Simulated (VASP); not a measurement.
Input of a VASP 6.6.1 run:

The input INCAR:

```
PREC = Accurate
ENCUT = 640
EDIFF = 1E-6
ISMEAR = -1
SIGMA = 0.05
LREAL = False
LASPH = True
NELM = 300
ALGO = Normal
ISIF = 2
LWAVE = False
LCHARG = False
ISPIN = 2
MAGMOM = 0 0 0 0 0 0 0 0 0 0 0 0 0 0 0 0 0 0 0 0 0 0 0 0 1
LORBIT = 11
GGA = PE
NBANDS = 73
GGA_COMPAT = False
NELMDL = -8
AMIX = 0.1
BMIX = 1E-4
AMIX_MAG = 0.4
BMIX_MAG = 1E-4
```

The input KPOINTS:

```
Automatic mesh
0
Gamma
  2 2 1
```

POSCAR

```
Mg12O13
1.0
    6.2866040000      0.0000000000      0.0000000000
    3.1433020000      5.4443580000      0.0000000000
    0.0000000000      0.0000000000     17.4162380000
Mg O
12 13
Direct
    0.0000000000      0.0000000000      0.0574177000
    0.0000000000      0.5000000000      0.0574177000
    0.5000000000      0.0000000000      0.0574177000
    0.5000000000      0.5000000000      0.0574177000
    0.6664693119      0.6667520619      0.2048825196
    0.6584421508      0.1707814570      0.2088649484
    0.1702642399      0.6589088452      0.2088444931
    0.1702649241      0.1708243102      0.2088467605
    0.3327952760      0.3335739198      0.3878788306
    0.3113575761      0.8443229635      0.3409289529
    0.8438599936      0.3116407566      0.3411220374
    0.8438175731      0.8444822893      0.3410962917
    0.3333333000      0.8333333000      0.1310988000
    0.3333333000      0.3333333000      0.1310988000
    0.8333333000      0.8333333000      0.1310988000
    0.8333333000      0.3333333000      0.1310988000
    0.9829950110      0.5084944721      0.2685114205
    0.9996589103      0.0001676198      0.2625025392
    0.5080010213      0.5085460094      0.2684279658
    0.5080074747     -0.0165644794      0.2684189068
    0.6810164990      0.1594648128      0.3953487433
    0.6664795960      0.6667033509      0.4240242540
    0.1589431788      0.1591668051      0.3953441080
    0.1589118730      0.6818682499      0.3953350975
    0.6585201845      0.6707106941      0.4952519682
```

Potentials or basis: VASP PAW PBE potentials, release 64 (Mg, O).

Command:

```bash
$ cat potpaw_PBE.64/Mg/POTCAR potpaw_PBE.64/O/POTCAR > POTCAR
$ mpirun -np 4 vasp_std > vasp.out
```

**Question.** Estimate the band gap on the k mesh.

**Answer.** Zero (filled and empty bands overlap).

**Question.** Predict the net moment.

**Answer.** 0.00 μB per cell.

**Question.** Predict the largest force.

**Answer.** 1.860 eV/Å.

Forces in eV/Å, atoms in the order of the input:
```
Mg  -0.001  0.000  1.827
Mg  -0.004  0.002  1.641
Mg   0.000 -0.004  1.643
Mg   0.003  0.002  1.643
Mg   0.000  0.000  0.082
Mg  -0.003  0.002  0.127
Mg   0.001 -0.004  0.128
Mg   0.004  0.001  0.128
Mg   0.000  0.002  0.108
Mg   0.075 -0.045  0.200
Mg   0.003  0.089  0.198
Mg  -0.074 -0.048  0.200
O    0.076 -0.044 -1.858
O   -0.004  0.002 -1.240
O   -0.080 -0.047 -1.855
O    0.000  0.093 -1.855
O   -0.020  0.012 -0.189
O    0.001  0.000 -0.161
O    0.018  0.010 -0.186
O    0.001 -0.021 -0.185
O   -0.016  0.009 -0.076
O    0.029 -0.017 -1.618
O    0.017  0.013 -0.075
O   -0.003 -0.022 -0.076
O   -0.024  0.014  1.449
```

Caveat: the k points lie up to 0.58 Å⁻¹ apart; the standard files for N, O and F lose accuracy on very short bonds; there is no dipole correction, which matters where the two faces differ.

Run time: the PBE single point behind this (25 atoms in its input) took 17 min of wall time on 4 MPI ranks of Intel Xeon 6975P-C (Granite Rapids). The host was shared with other jobs, which can slow a run.
